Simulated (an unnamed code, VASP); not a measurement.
# Si2W in VASP and in the unnamed code

```
Si W
1.0
    -1.60566    1.60566    3.90233
     1.60566   -1.60566    3.90233
     1.60566    1.60566   -3.90233
Si W
2 1
Direct
  0.33482 0.33482 0.00000
  0.66518 0.66518 0.00000
  0.00000 0.00000 0.00000
```

Alike in both runs: functional r2SCAN; k mesh 16 × 16 × 16; occupations fermi-dirac, width 0.05 eV; no spin polarisation.

The unnamed code relaxed the structure, and its values are those at the end. VASP's run is a single point on that final structure, the one shown.

|  | VASP | unnamed code |
| --- | --- | --- |
| version | VASP 6.6.1 | unnamed code |
| potentials or method | VASP PAW PBE potentials, release 64 (Si, W_sv) | PAW with the unnamed code's default frozen-core files, scalar-relativistic |
| plane-wave cutoff (eV) | 550 | 500 |
| valence electrons in the cell | 22 | 22 |

|  | VASP | unnamed code | unnamed code less VASP |
| --- | --- | --- | --- |
| pressure (GPa) | 0.3 | 0.0 | -0.26 |
| rms of the force components (eV/Å) | 0.004 | 0.000 | -0.0031 |

VASP's potentials were made for PBE, not for r2SCAN.

Neither program's run includes spin-orbit coupling.

Time and hardware:

|  | VASP | unnamed code |
| --- | --- | --- |
| wall time | not given | 106 s |
| run on | 1 core | 1 thread |
| processor | virtual AMD Turin | Arm Neoverse V2 |
| launch command | `mpirun -np 1 vasp_std > vasp.out` | `dft run input.yaml --threads 1 --pin off --max-ram 3072MiB --backend cpu --events-out ev --progress --plain --runs-dir out` |

Each time is that of a single run on a shared host, so it is rough. The unnamed code's time covers its whole relaxation, of 4 steps. The unnamed code was a development build. These times show the scale of the cost.
